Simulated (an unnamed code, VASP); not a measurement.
Sn in VASP and in the unnamed code

The input INCAR:

```
SYSTEM = Sn
PREC     = Accurate       ! precision mode
ENCUT    = 520            ! plane-wave cutoff, eV
EDIFF    = 1E-8           ! SCF threshold, eV
ISMEAR   = -1             ! smearing method
SIGMA    = 0.05           ! smearing width, eV
LREAL    = .FALSE.        ! projectors in reciprocal space
LASPH    = .TRUE.         ! aspherical terms in the spheres
NELM     = 60             ! most SCF steps
ALGO     = Normal         ! electronic algorithm
ISIF     = 2              ! what is computed and relaxed
LWAVE    = .FALSE.        ! write WAVECAR
LCHARG   = .FALSE.        ! write CHGCAR
GGA      = PE             ! functional
LEFG     = .TRUE.       
NBANDS   = 21             ! bands
```

KPOINTS

```
Automatic mesh
0
G
  15 15 15
  0 0 0
```

Contents of POSCAR:

```
Sn
1.0
   -2.9060979205      2.9060979205      1.5853300606
    2.9060979205     -2.9060979205      1.5853300606
    2.9060979205      2.9060979205     -1.5853300606
Sn
2
Direct
    0.0000000000      0.0000000000      0.0000000000
    0.7500000000      0.2500000000      0.5000000000
```

Input for the unnamed code:

```yaml
crystal:
  lattice:
    - [-2.9060979205, 2.9060979205, 1.5853300606]
    - [2.9060979205, -2.9060979205, 1.5853300606]
    - [2.9060979205, 2.9060979205, -1.5853300606]
  atoms:
    - { symbol: Sn, position: [0.0, 0.0, 0.0] }
    - { symbol: Sn, position: [0.75, 0.25, 0.5] }
kpoints:
  mp_grid: { grid: [15, 15, 15] }
scf:
  occupations: { method: fermi_dirac, width: 0.05 }
hamiltonian:
  xc: pbe
  pseudopotentials: { kind: all_electron, datasets: crystal }
output:
  forces: true
  stress: true
  eigenvalues: true
  efg: { contact_densities: true }
```

Change from the starting cell: volume scaled by 0.99, crystal datasets.

Alike in both runs: task electric field gradients; functional PBE; k mesh 15 × 15 × 15; occupations fermi-dirac, width 0.05 eV; no spin polarisation.

```csv
,VASP,unnamed code
version,VASP 6.6.1,unnamed code
potentials or method,"VASP PAW PBE potentials, release 64 (Sn_d), cutoff 520 eV","all-electron PAW with datasets made for the crystal, scalar-relativistic"
```

VASP gave:

* pressure (GPa): 3.2
* traceless stress, the component that is largest in VASP (GPa): -0.70
* size of Vzz on the site where it differs most (V/Å²): 44.7

Which values does the unnamed code return?

Pressure (GPa): 3.3; traceless stress, the component that is largest in VASP (GPa): -0.70; size of Vzz on the site where it differs most (V/Å²): 46.4.

The unnamed code ran all-electron here, and VASP with PAW potentials.

Run times:

- unnamed code: 26 s of wall time on 1 thread of an Arm Neoverse V2, started by `dft run input.yaml --threads 1 --pin off --max-ram 3072MiB --backend cpu --events-out ev --progress --plain --runs-dir out`.

Each run was timed once on a host shared with other jobs, which can slow it. A run may also have computed things that aren't shown. The unnamed code was a development build.
